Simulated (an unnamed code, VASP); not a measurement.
# WSe2: VASP beside the unnamed code

File INCAR:

```
SYSTEM = WSe2
PREC = Accurate ; ENCUT = 400
EDIFF = 1E-6 ; ISMEAR = 0
SIGMA = 0.04 ; LREAL = .FALSE.
LASPH = .TRUE. ; NELM = 120
ALGO = Normal ; ISIF = 2
LWAVE = .FALSE. ; LCHARG = .FALSE.
LDIPOL = .TRUE. ; IDIPOL = 3
DIPOL = 0.5 0.5 0.426 ; GGA = PS
IVDW = 13 ; NBANDS = 20
GGA_COMPAT = .FALSE. ; NELMDL = -8
```

KPOINTS

```
regular mesh
0
G
  12 12 1
  0 0 0
```

The input POSCAR:

```
WSe2
1.0
    3.3030850430      0.0000000000      0.0000000000
   -1.6515425215      2.8605555581      0.0000000000
    0.0000000000      0.0000000000     21.5600000000
Se W
2 1
Direct
    0.6666666667      0.3333333333      0.3489884036
    0.6666666667      0.3333333333      0.5027900084
    0.3333333333      0.6666666667      0.4258824101
```

Input for the unnamed code:

```yaml
crystal:
  lattice:
    - [3.303085043, 0.0, 0.0]
    - [-1.6515425215, 2.8605555581, 0.0]
    - [0.0, 0.0, 21.56]
  atoms:
    - { symbol: Se, position: [0.6666666667, 0.3333333333, 0.3489884036] }
    - { symbol: W, position: [0.3333333333, 0.6666666667, 0.4258824101] }
    - { symbol: Se, position: [0.6666666667, 0.3333333333, 0.5027900084] }
basis:
  ecutwfc: 420
kpoints:
  mp_grid: { grid: [12, 12, 1] }
hamiltonian:
  xc: pbesol
  dispersion: d4
  pseudopotentials: { kind: paw, paw: { folder: soft_1 } }
scf:
  occupations: { method: gaussian, width: 0.04 }
  n_extra_bands: 7
  max_iter: 160
output:
  forces: true
  eigenvalues: true
  write_density: true
  write_potential: true
  elf: true
  volumetric_format: npy
efield:
  axis: 3
  dipole_correction: true
```

Alike in both runs: task single point; functional PBEsol; dispersion D4; k mesh 12 × 12 × 1; occupations gaussian, width 0.04 eV; no spin polarisation.

|  | VASP | unnamed code |
| --- | --- | --- |
| version | VASP 6.6.1 | unnamed code |
| potentials or method | VASP PAW PBE potentials, release 64 (Se, W_sv), cutoff 400 eV | scalar-relativistic, plane waves, PAW |
| valence electrons in the cell | 26 | 46 |

```csv
,VASP,unnamed code,unnamed code less VASP
gap on the k mesh at the Fermi level (eV),1.55,1.56,+0.004
least direct gap on the mesh (eV),1.55,1.56,+0.004
rms of the force components (eV/Å),0.026,0.002,-0.0244
```

VASP's potentials were made for PBE, not for PBEsol, and the unnamed code warns of the same on its side. VASP's potentials hold 26 valence electrons a cell and the unnamed code's 46, so a difference there can come from the potentials and not from the codes.

Spin-orbit coupling is off throughout.

Cost of the runs:

|  | VASP | unnamed code |
| --- | --- | --- |
| wall time | not given | 9.5 s |
| run on | 1 core | 2 threads |
| processor | Intel Xeon 8259CL | Arm Neoverse V1 |
| launch command | `mpirun -np 1 vasp_std > vasp.out` | `dft run input.yaml --threads 2 --pin off --max-ram 5120MiB --backend cpu --events-out ev --progress --plain --runs-dir out` |

Each time is that of a single run on a host shared with other jobs, which can slow it. A time includes anything else that the run computed. The unnamed code was a development build.
